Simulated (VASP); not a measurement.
I, 2 atoms in the cell. Symmetry: Fd-3m, No. 227, cubic system. The conventional cell has a = 6.990 Å, b = 6.990 Å, c = 6.990 Å, α = 90.00°, β = 90.00°, γ = 90.00°. Within 4.0 Å of I (site symmetry -43m) lie 4 I at 3.03 Å. 

| Property | Result |
| --- | --- |
| Program | VASP 6.6.1 |
| Task | relaxation of cell and atoms |
| Functional | PBE |
| Potentials or basis | VASP PAW PBE potentials, release 64 (I) |
| Cutoff | 600 eV |
| k mesh | 11 × 11 × 11 |
| Occupations | fermi-dirac, width 0.02 eV |
| Spin | no spin polarisation |
| Dipole correction | no |
| Further INCAR settings | ALGO = Normal; EDIFF = 1e-06; IBRION = 2; EDIFFG = -0.01; NSW = 80; ISIF = 3 |

Potentials or basis: VASP PAW PBE potentials, release 64 (I).

Command:

```bash
$ cat potpaw_PBE.64/I/POTCAR > POTCAR
$ mpirun -np 1 vasp_std > vasp.out
```

Hardware: 1 thread of Intel(R) Xeon(R) 6975P-C (Granite Rapids), with other jobs on the host.

How long does it take, and how much memory?

It took 2.4 min on 1 thread of Intel(R) Xeon(R) 6975P-C (Granite Rapids), on a shared host, peak memory 0.28 GiB. Counts: scf iterations 80, k points 56, ion steps 19.
